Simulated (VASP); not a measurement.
Runs of VASP 6.6.1 on CoSi2. The structure is that of space group Fm-3m (No. 225), or close to it. The cells are those of the table. 

| cell | gap on the mesh (eV) | pressure (GPa) | largest force (eV/Å) |
| --- | --- | --- | --- |
| a = 3.644, b = 3.757, c = 3.757 Å, angles 62.0, 61.0, 61.0°, 3 atoms | none | 0.8 | 0.58 |
| a = 3.785, b = 3.757, c = 3.757 Å, angles 59.5, 59.8, 59.8°, 3 atoms | none | 0.1 | 0.14 |
| a = 3.855, b = 3.757, c = 3.757 Å, angles 58.3, 59.1, 59.1°, 3 atoms | none | (a) | 0.51 |
| a = 3.700, b = 3.757, c = 3.757 Å, angles 61.0, 60.5, 60.5°, 3 atoms | none | (b) | 0.29 |
| a = 3.841, b = 3.757, c = 3.757 Å, angles 58.5, 59.3, 59.3°, 3 atoms | none | 0.5 | 0.43 |

Alike in all rows: task single point; level PBEsol; potentials or basis VASP PAW PBE potentials, release 64 (Co, Si); no spin polarisation; k mesh 16 × 16 × 16; cutoff (eV) 520; smearing gaussian 0.15 eV.

Question: Fill in the values left out.

Answer: (a) 0.6; (b) 0.2.

Caveats: the PAW data sets were made with another functional, which shifts forces and pressure a little; an odd number of electrons without spin polarisation forces a metal; a magnetic or distorted state may lie lower.

A gap of «none» marks levels without a gap at the run's occupations.

Timing: 5 timed runs behind this (PBEsol single point; inputs of 3 atoms) needed 2.3 to 3 min of wall time each (median 2.5 min), on one MPI rank of Intel Xeon 6975P-C (Granite Rapids). Launch command: `mpirun -np 1 vasp_std > vasp.out`. The hosts were shared with other jobs.
